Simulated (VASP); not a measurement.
A run of VASP 6.6.1 is set up as follows.

File INCAR:

```
SYSTEM = Al32H
PREC = Accurate
ENCUT = 400
EDIFF = 1E-6
ISMEAR = -1
SIGMA = 0.05
LREAL = Auto
LASPH = .TRUE.
NELM = 120
ALGO = Normal
ISIF = 2
LWAVE = .FALSE.
LCHARG = .FALSE.
GGA = PE
NBANDS = 70
GGA_COMPAT = .FALSE.
```

The input KPOINTS:

```
regular mesh
0
G
  3 3 3
  0 0 0
```

The input POSCAR:

```
Al32H
1.0
    8.1000000000      0.0000000000      0.0000000000
    0.0000000000      8.1000000000      0.0000000000
    0.0000000000      0.0000000000      8.1000000000
Al H
32 1
Direct
    0.5156041975      0.0032202469      0.0054988889
    0.7521375309      0.2540611111      0.0009546914
    0.7524687654      0.0005116049      0.2534839506
   -0.0034443210      0.0009641975      0.0002164198
    0.2501560494      0.2523267901     -0.0001256790
    0.5001306173      0.5014374074      0.0012671605
    0.7503462963      0.7483974074      0.0011990123
    0.2498106173      0.0009651852      0.2534780247
    0.5001882716      0.2506551852      0.2506574074
    0.7495895062      0.5007123457      0.2518533333
    0.5001549383      0.0008256790      0.5014259259
    0.7490019753      0.2512590123      0.5010297531
    0.7485993827      0.0008269136      0.7498812346
   -0.0001335802      0.5000917284      0.0000660494
    0.2488658025      0.7456113580      0.0011696296
   -0.0001424691      0.2515785185      0.2501695062
    0.2499688889      0.5000911111      0.2501593827
    0.4995040741      0.7511058025      0.2508455556
   -0.0034750617      0.0005120988      0.4975469136
    0.2490772840      0.2540714815      0.4978865432
    0.4999534568      0.5003483951      0.5005919753
    0.7495532099      0.7496553086      0.5004776543
    0.2445167901      0.0032293827      0.7343682716
    0.4989295062      0.2511712346      0.7511007407
    0.7494403704      0.5003479012      0.7500801235
    0.0004506173      0.7496750617      0.2495779012
   -0.0018160494      0.5007125926      0.5004469136
    0.2488344444      0.7483914815      0.4996820988
   -0.0006270370      0.2506556790      0.7498440741
    0.2487716049      0.5014413580      0.7499107407
    0.5009827160      0.7489013580      0.7490514815
   -0.0008183951      0.7511044444      0.7505259259
    0.2963409877     -0.0268009877      0.9536135802
```

Potentials or basis: VASP PAW PBE potentials, release 64 (Al, H).

Run with:

```sh
$ cat potpaw_PBE.64/Al/POTCAR potpaw_PBE.64/H/POTCAR > POTCAR
$ mpirun -np 1 vasp_std > vasp.out
```

What does it give for the largest force?

0.145 eV/Å.

What does it give for the pressure?

0.3 GPa.

Estimate the band gap on the k mesh.

zero (an odd number of electrons rules out a gap without spin polarisation).

Forces on the atoms (eV/Å):
```
Al  -0.017 -0.007 -0.030
Al  -0.002 -0.003 -0.007
Al  -0.004  0.002 -0.009
Al   0.001  0.001 -0.001
Al  -0.001  0.010  0.001
Al   0.007 -0.001 -0.004
Al  -0.002  0.004 -0.004
Al   0.000  0.001  0.000
Al   0.003 -0.004 -0.011
Al   0.002  0.002 -0.003
Al   0.009  0.005 -0.010
Al   0.005  0.004 -0.006
Al   0.009  0.005 -0.009
Al  -0.009 -0.005 -0.003
Al  -0.001 -0.036  0.001
Al  -0.001  0.002  0.001
Al   0.002 -0.005  0.010
Al   0.000  0.005 -0.004
Al   0.010  0.003  0.004
Al   0.007 -0.003  0.003
Al   0.007  0.003 -0.007
Al   0.004  0.003 -0.004
Al   0.030 -0.008  0.017
Al   0.005  0.002 -0.004
Al   0.006  0.003 -0.006
Al   0.002  0.005 -0.002
Al   0.004  0.003 -0.003
Al   0.003  0.004  0.002
Al   0.012 -0.004 -0.003
Al   0.003 -0.002 -0.007
Al   0.003  0.002 -0.004
Al   0.004  0.005  0.000
H   -0.102  0.004  0.103
```

Run time: the PBE single point behind this (33 atoms in its input) took 11 min (wall time) on one MPI rank of virtual AMD Turin. The host was shared with other jobs.
